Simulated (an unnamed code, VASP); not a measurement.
## One calculation of Ru, two programs

File INCAR:

```
ALGO = Normal
EDIFF = 1E-8
ENCUT = 520
GGA = PE
ISIF = 2
ISMEAR = -1
LASPH = T
LCHARG = F
LEFG = T
LREAL = F
LWAVE = F
NBANDS = 21
NELM = 60
PREC = Accurate
SIGMA = 0.03
```

The input KPOINTS:

```
k-points
0
Gamma
  14 14 8
```

Contents of POSCAR:

```
Ru
1.0
    2.7057993342     -0.0270579933     -0.0270579933
   -1.3763325767      2.3568199577     -0.0099039129
   -0.0428190000     -0.0428190000      4.2819000000
Ru
2
Direct
    0.3333333333      0.6666666667      0.2500000000
    0.6666666667      0.3333333333      0.7500000000
```

Input for the unnamed code:

```yaml
crystal:
  lattice:
    - [2.7057993342, -0.0270579933, -0.0270579933]
    - [-1.3763325767, 2.3568199577, -0.0099039129]
    - [-0.042819, -0.042819, 4.2819]
  atoms:
    - { symbol: Ru, position: [0.3333333333, 0.6666666667, 0.25] }
    - { symbol: Ru, position: [0.6666666667, 0.3333333333, 0.75] }
kpoints:
  mp_grid: { grid: [14, 14, 8] }
scf:
  occupations: { method: fermi_dirac, width: 0.03 }
hamiltonian:
  xc: pbe
  pseudopotentials: { kind: all_electron, datasets: crystal }
output:
  forces: true
  stress: true
  eigenvalues: true
  efg: { contact_densities: true }
```

Change from the starting cell: equal xy, yz and zx shear strains of -2 %, crystal datasets.

Alike in both runs: task electric field gradients; functional PBE; k mesh 14 × 14 × 8; occupations fermi-dirac, width 0.03 eV; no spin polarisation.

|  | VASP | unnamed code |
| --- | --- | --- |
| version | VASP 6.6.1 | unnamed code |
| potentials or method | VASP PAW PBE potentials, release 64 (Ru_pv), cutoff 520 eV | all-electron PAW with datasets made for the crystal, scalar-relativistic |

```tsv
	VASP	unnamed code	unnamed code less VASP
pressure (GPa)	4.9	4.9	+0.02
traceless stress, the component that is largest in VASP (GPa)	4.09	4.09	-0.004
rms of the force components (eV/Å)	0.057	0.057	-0.0001
size of Vzz on the site where it differs most (V/Å²)	15.2	13.2	-2.06
```

Atom by atom the forces differ by 0.000 eV/Å (rms over components). The unnamed code ran all-electron here, and VASP with PAW potentials.

Time and hardware:

- unnamed code: 42 s of wall time on 1 thread of an Intel Xeon Platinum 8488C (Sapphire Rapids), started by `dft run input.yaml --threads 1 --pin off --max-ram 3072MiB --backend cpu --events-out ev --progress --plain --runs-dir out`.

Each run was timed once on a shared host, so it is rough. A run may also have computed things that aren't shown. The unnamed code was a development build. These times show the scale of the cost.
